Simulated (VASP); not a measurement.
Here is a VASP 6.6.1 calculation.

INCAR

```
ALGO = Normal
EDIFF = 1E-6
ENCUT = 600
GGA = PE
GGA_COMPAT = F
ISIF = 2
ISMEAR = 0
LASPH = T
LCHARG = F
LREAL = F
LWAVE = F
NBANDS = 33
NELM = 120
PREC = Accurate
SIGMA = 0.02
```

File KPOINTS:

```
k-points
0
Gamma
  10 10 10
```

The input POSCAR:

```
TiO2
1.0
   -1.8921000000      1.8921000000      4.7573000000
    1.8921000000     -1.8921000000      4.7573000000
    1.8921000000      1.8921000000     -4.7573000000
Ti O
2 4
Direct
    0.0000000000      0.0000000000      0.0000000000
    0.7500000000      0.2500000000      0.5000000000
    0.2087868080      0.2087868080      0.0000000000
    0.9587868080      0.4587868080      0.5000000000
    0.5412131920      0.0412131920      0.5000000000
    0.7912131920      0.7912131920      0.0000000000
```

Potentials or basis: VASP PAW PBE potentials, release 64 (Ti_sv, O).

The run is started by

```sh
$ cat potpaw_PBE.64/Ti_sv/POTCAR potpaw_PBE.64/O/POTCAR > POTCAR
$ mpirun -np 1 vasp_std > vasp.out
```

Predict the pressure.

5.3 GPa.

Estimate the band gap on the k mesh.

2.09 eV (least direct gap 2.44 eV).

Forces on the atoms (eV/Å):
```
Ti   0.000  0.000  0.000
Ti   0.000  0.000  0.000
O    0.000  0.000  0.021
O    0.000  0.000  0.021
O    0.000  0.000 -0.021
O    0.000  0.000 -0.021
```

Caveat: the cell stands under pressure. A k mesh can miss the band edges.

Cost: the PBE single point behind this (6 atoms in its input) took 15 min of wall time on one MPI rank of virtual AMD Turin. The host was shared with other jobs, which can slow a run.
